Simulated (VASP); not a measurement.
**La2O3: single point with PBE**

Crystal: La2O3.

```
CELL_PARAMETERS angstrom
3.90051 0.00000 0.00000
-1.95026 3.37794 0.00000
0.00000 0.00000 6.12632
ATOMIC_POSITIONS crystal
La 0.33333 0.66667 0.24739
La 0.66667 0.33333 0.75261
O 0.00000 0.00000 0.00000
O 0.33333 0.66667 0.64528
O 0.66667 0.33333 0.35472
```

```json
{"Program": "VASP 6.6.1", "Task": "single point", "Functional": "PBE", "Potentials or basis": "VASP PAW PBE potentials, release 64 (La, O)", "Cutoff": "520 eV", "k mesh": "6 × 6 × 4", "Occupations": "gaussian, width 0.01 eV", "Spin": "no spin polarisation", "Dipole correction": "no", "Further INCAR settings": "ALGO = Normal; EDIFF = 1e-06; NBANDS = 28"}
```

```yaml
Pressure: 3.9 GPa
Largest_force: 0.219 eV/Å
Band_gap_on_the_k_mesh: 3.88 eV (least direct gap 3.96 eV)
```

Forces on the atoms (eV/Å):
```
La   0.000  0.000 -0.219
La   0.000  0.000  0.219
O    0.000  0.000  0.000
O    0.000  0.000 -0.035
O    0.000  0.000  0.035
```

Stress tensor (GPa, compression positive):
```
4.20 0.00 0.00
0.00 4.20 0.00
0.00 0.00 3.21
```

Levels at points of the mesh, in eV from the valence-band top:
| k point | band 18 | band 19 | band 20 | band 21 | band 22 | band 23 |
| --- | --- | --- | --- | --- | --- | --- |
| (0.00, 0.00, 0.00) | -0.38 | -0.38 | -0.13 | 4.34 | 4.70 | 4.70 |
| (0.50, 0.00, 0.00) | -0.67 | -0.39 | -0.31 | 3.89 | 4.77 | 5.25 |
| (0.00, 0.00, 0.50) | -0.80 | -0.28 | -0.28 | 4.75 | 4.83 | 4.83 |
| (0.50, 0.00, 0.50) | -0.72 | -0.35 | 0.00 | 4.45 | 4.66 | 5.14 |

Run time: 79 s on 1 thread of Intel(R) Xeon(R) Platinum 8488C (Sapphire Rapids), on a shared host, peak memory 0.22 GiB.

Caveat: the cell stands under pressure; spin-orbit coupling is left out, which moves the levels of the heavy elements. A k mesh can miss the band edges.
